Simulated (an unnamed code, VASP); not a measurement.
## One calculation of NiO, two programs

```
Ni O
1.0
     1.40539   -5.04002    0.00000
     1.40539    5.04002    0.00000
     0.00000    0.00000    2.76025
Ni O
2 2
Direct
  0.87309 0.12691 0.75000
  0.12691 0.87309 0.25000
  0.64501 0.35499 0.75000
  0.35499 0.64501 0.25000
```

Alike in both runs: functional PBE; k mesh 6 × 6 × 6; occupations gaussian, width 0.1 eV; collinear spin.

The unnamed code relaxed the structure, and its values are those at the end. VASP's run is a single point on that final structure, the one shown.

```csv
,VASP,unnamed code
version,VASP 6.6.1,unnamed code
potentials or method,"VASP PAW PBE potentials, release 64 (Ni, O)","scalar-relativistic, plane waves, PAW"
plane-wave cutoff (eV),600,420
valence electrons in the cell,32,48
```

The unnamed code gave:

* gap on the k mesh at the Fermi level (eV): none
* pressure (GPa): 0.0
* rms of the force components (eV/Å): 0.003
* net moment per atom (μB): 0.61
* size of the moment on the site where the two differ most (μB): 0.99

Which values does VASP return?

gap on the k mesh at the Fermi level (eV): none; pressure (GPa): -0.2; rms of the force components (eV/Å): 0.009; net moment per atom (μB): 0.60; size of the moment on the site where the two differ most (μB): 1.00.

Site moments also hang on the region over which each program counts them. A gap of «none» marks a metal or a gap that the smearing closes. VASP's potentials hold 32 valence electrons a cell and the unnamed code's 48, so a difference there can come from the potentials and not from the codes. The unnamed code's warnings: cell relax basis refresh.

The k mesh is coarse, so the values compare programs but aren't converged.

Run times:

- unnamed code: 5.2 min of wall time on 1 thread of an Intel Xeon Platinum 8259CL (Skylake/Cascade Lake), started by `dft run input.yaml --threads 1 --pin off --max-ram 2560MiB --backend cpu --events-out ev --progress --plain --runs-dir out`.

Each run was timed once on a shared host, so it is rough. The unnamed code's time covers its whole relaxation, of 26 steps. The unnamed code was a development build.
